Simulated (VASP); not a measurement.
# LaBe2 in VASP: notebook, part 2 of 2

VASP 6.6.1. The steps go on from the part before.

## 4. Single point, PBE

This run uses another cell than the first one, of 20.64 Å³/atom.

INCAR

```
PREC     = Accurate       # precision mode
ENCUT    = 600            # plane-wave cutoff, eV
EDIFF    = 1E-6           # SCF threshold, eV
ISMEAR   = 0              # smearing method
SIGMA    = 0.2            # smearing width, eV
LREAL    = False          # projectors in reciprocal space
LASPH    = True           # aspherical terms in the spheres
NELM     = 200            # most SCF steps
ALGO     = Normal         # electronic algorithm
ISIF     = 2              # what is computed and relaxed
LWAVE    = False          # write WAVECAR
LCHARG   = False          # write CHGCAR
GGA      = PE             # functional
NBANDS   = 14             # bands
GGA_COMPAT= False        
LMAXMIX  = 6              # l up to which the mixer works
```

KPOINTS

```
regular mesh
0
Gamma
  7 7 7
```

POSCAR

```
LaBe2
1.0
   -1.9828975503      1.9828975503      3.9370656369
    1.9828975503     -1.9828975503      3.9370656369
    1.9828975503      1.9828975503     -3.9370656369
La Be
1 2
Direct
    0.0000000000      0.0000000000      0.0000000000
    0.6414916827      0.6414916827      0.0000000000
    0.3585083173      0.3585083173      0.0000000000
```

Potentials or basis: VASP PAW PBE potentials, release 64 (La, Be).

Run with:

```
> cat potpaw_PBE.64/La/POTCAR potpaw_PBE.64/Be/POTCAR > POTCAR
> mpirun -np 1 vasp_std > vasp.out
```

OUTCAR:

```text
PREC = Accurate
   ENCUT = 600
   EDIFF = 1E-6
   ISMEAR = 0
   LREAL = False
   LASPH = True
   NELM = 200
   ISIF = 2
   GGA = PE

 ion  position               nearest neighbor table
   1  0.000  0.000  0.000-   2 2.82   3 2.82   2 3.02   3 3.02   2 3.02   2 3.02   2 3.02   3 3.02
                             3 3.02   3 3.02
   2  0.641  0.641  0.000-   3 2.23   1 2.82   1 3.02   1 3.02   1 3.02   1 3.02
   3  0.359  0.359  0.000-   2 2.23   1 2.82   1 3.02   1 3.02   1 3.02   1 3.02

  LATTYP: Found a body centered tetragonal cell.
 ALAT       =     3.9657951006
 C/A-ratio  =     1.9855113726

  Lattice vectors:

 A1 = (  -1.9828975503,   1.9828975503,   3.9370656369)
 A2 = (   1.9828975503,  -1.9828975503,   3.9370656369)
 A3 = (   1.9828975503,   1.9828975503,  -3.9370656369)

Analysis of symmetry for initial positions (statically):
=====================================================================
 Subroutine PRICEL returns:
 Original cell was already a primitive cell.

 Routine SETGRP: Setting up the symmetry group for a
 body centered tetragonal supercell.

 Subroutine GETGRP returns: Found 16 space group operations
 (whereof 16 operations were pure point group operations)
 out of a pool of 16 trial point group operations.

The static configuration has the point symmetry D_4h.

Analysis of symmetry for dynamics (positions and initial velocities):
=====================================================================
 Subroutine PRICEL returns:
 Original cell was already a primitive cell.

 Routine SETGRP: Setting up the symmetry group for a
 body centered tetragonal supercell.

 Subroutine GETGRP returns: Found 16 space group operations
 (whereof 16 operations were pure point group operations)
 out of a pool of 16 trial point group operations.

The dynamic configuration has the point symmetry D_4h.

 Subroutine INISYM returns: Found 16 space group operations
 (whereof 16 operations are pure point group operations),
 and found     1 'primitive' translations
[... 126 lines left out ...]
   LEPSILON=     F    determine dielectric tensor
   LRPA    =     F    only Hartree local field effects (RPA)
 non-spin polarized calculation
 Gauss-broadening in eV      SIGMA  =   0.20
  energy-cutoff  :      600.00
  volume of cell :       61.92
 maximum number of plane-waves:      2087
   NGX = 19   NGY = 19   NGZ = 19

 number of electron      15.0000000 magnetization

 Free energy of the ion-electron system (eV)
  ---------------------------------------------------
  ext. energy  EPLUGINS =         0.00000000
  ---------------------------------------------------
  free energy    TOTEN  =       -10.40213109 eV

  energy without entropy =      -10.33680188  energy(sigma->0) =      -10.36946649

 E-fermi :   5.6828     XC(G=0):  -9.4094

 val. band max:        5.6809748542   @ k =  -0.2857  -0.4286   0.1429
 cond. band min:       5.6862749188   @ k =   0.2857   0.1429   0.1429
 fundamental gap:      0.0053000646
 Fermi energy:         5.6827798748

 k-point     1 :       0.0000    0.0000    0.0000
  band No.  band energies     occupation
      1     -26.4857      2.00000
      2     -10.2571      2.00000
      3     -10.0053      2.00000
      4     -10.0053      2.00000
      5      -0.0430      2.00000
      6       3.6764      2.00000
      7       6.2376      0.00009
      8       6.2855      0.00002
      9       6.2855      0.00002
     10       6.8875      0.00000
     11       7.5249      0.00000
     12       7.5249      0.00000
     13       7.8730      0.00000
     14       8.3582      0.00000
[... 377 lines left out ...]
      1     -26.4223      2.00000
      2     -10.4921      2.00000
      3     -10.3037      2.00000
      4     -10.2840      2.00000
      5       1.8980      2.00000
      6       3.5125      2.00000
      7       4.6997      2.00000
      8       6.1187      0.00206
      9       6.4021      0.00000
     10       6.6261      0.00000
     11       7.8768      0.00000
     12       8.0543      0.00000
     13       8.2491      0.00000
     14       8.2510      0.00000

 [... further k-points ...]

------------------------ aborting loop because EDIFF is reached ----------------------------------------

  FORCE on cell =-STRESS in cart. coord.  units (eV):
  Direction    XX          YY          ZZ          XY          YZ          ZX
  --------------------------------------------------------------------------------------
  -------------------------------------------------------------------------------------
  Total       -0.0630191     -0.0630191      0.0441824      0.0000000     -0.0000000      0.0000000
  in kB       -1.6306083     -1.6306083      1.1432124      0.0000000     -0.0000000      0.0000000
  external PRESSURE =      -0.7060014 kB  Pullay stress =       0.0000000 kB

 VOLUME and BASIS-vectors are now :
 -----------------------------------------------------------------------------
  energy-cutoff  :      600.00
  volume of cell :       61.92
      direct lattice vectors                 reciprocal lattice vectors
    -1.982897550  1.982897550  3.937065637     0.000000000  0.252156245  0.126998137
     1.982897550 -1.982897550  3.937065637     0.252156245  0.000000000  0.126998137
     1.982897550  1.982897550 -3.937065637     0.252156245  0.252156245  0.000000000

 POSITION                                       TOTAL-FORCE (eV/Angst)
 -----------------------------------------------------------------------------------
      0.00000      0.00000      0.00000        -0.000000     -0.000000     -0.000000
      0.00000      0.00000      5.05119        -0.000000     -0.000000     -0.034939
      0.00000      0.00000      2.82294         0.000000      0.000000      0.034939
 -----------------------------------------------------------------------------------
    total drift:                                0.000000     -0.000000     -0.000000

  FREE ENERGIE OF THE ION-ELECTRON SYSTEM (eV)
  ---------------------------------------------------
  free  energy   TOTEN  =       -10.4021310862 eV

  energy  without entropy=      -10.3368018846  energy(sigma->0) =      -10.36946649
```

OSZICAR:

```text
N       E                     dE             d eps       ncg     rms          rms(c)
DAV:   1     0.124372176050E+03    0.12437E+03   -0.55421E+03  1120   0.137E+03
DAV:   2     0.117446079684E+01   -0.12320E+03   -0.11657E+03  1448   0.203E+02
DAV:   3    -0.966393618263E+01   -0.10838E+02   -0.10446E+02  1642   0.961E+01
DAV:   4    -0.104769405152E+02   -0.81300E+00   -0.77320E+00  2092   0.210E+01
DAV:   5    -0.105125601354E+02   -0.35620E-01   -0.35388E-01  1714   0.432E+00    0.308E+00
DAV:   6    -0.104115995464E+02    0.10096E+00   -0.15003E-01  1724   0.242E+00    0.180E+00
DAV:   7    -0.103981331833E+02    0.13466E-01   -0.12705E-01  1682   0.240E+00    0.565E-01
DAV:   8    -0.104021228310E+02   -0.39896E-02   -0.20318E-02  2022   0.131E+00    0.145E-01
DAV:   9    -0.104021351667E+02   -0.12336E-04   -0.99044E-04  1882   0.336E-01    0.652E-02
DAV:  10    -0.104021317764E+02    0.33902E-05   -0.15858E-04  1988   0.147E-01    0.140E-02
DAV:  11    -0.104021316908E+02    0.85664E-07   -0.21639E-05  1988   0.541E-02    0.137E-02
DAV:  12    -0.104021310862E+02    0.60462E-06   -0.40150E-06  1712   0.297E-02
   1 F= -.10402131E+02 E0= -.10369466E+02  d E =-.653292E-01
```

Run time: 36 s. Hardware: 1 thread of Intel Xeon 8481C, shared host; peak memory 0.28 GiB.

What came out:

* Free energy: -10.4021 eV
* Pressure: -0.1 GPa
* Largest force: 0.035 eV/Å
* Band gap on the k mesh: zero (an odd number of electrons rules out a gap without spin polarisation)

Forces in eV/Å, atoms in the order of the input:
```
La   0.000  0.000  0.000
Be   0.000  0.000 -0.035
Be   0.000  0.000  0.035
```

Caveat: spin-orbit coupling is left out, which moves the levels of the heavy elements.

## 5. Summary

```csv
cell,k mesh,gap on the mesh (eV),pressure (GPa),largest force (eV/Å)
"a = 4.457 Å, angles 101.6, 101.6, 126.6°, 3 atoms, atomic positions A",7 × 7 × 7,none,-0.3,-
"a = 4.443 Å, angles 101.7, 126.5, 101.6°, 3 atoms, atomic positions B",6 × 6 × 6,none,0.1,0.01
"a = 4.834 Å, angles 131.6, 131.6, 70.9°, 3 atoms, atomic positions C",7 × 7 × 7,none,-0.1,0.03
```

Alike in all rows: task single point; level PBE; potentials or basis VASP PAW PBE potentials, release 64 (La, Be); no spin polarisation; cutoff (eV) 600; smearing gaussian 0.2 eV.

Caveats: spin-orbit coupling is left out, which moves the levels of the heavy elements.

Absolute energies hang on the potentials; compare differences alone.

The gap in the log of VASP goes by the Fermi energy; the results here count the filled bands.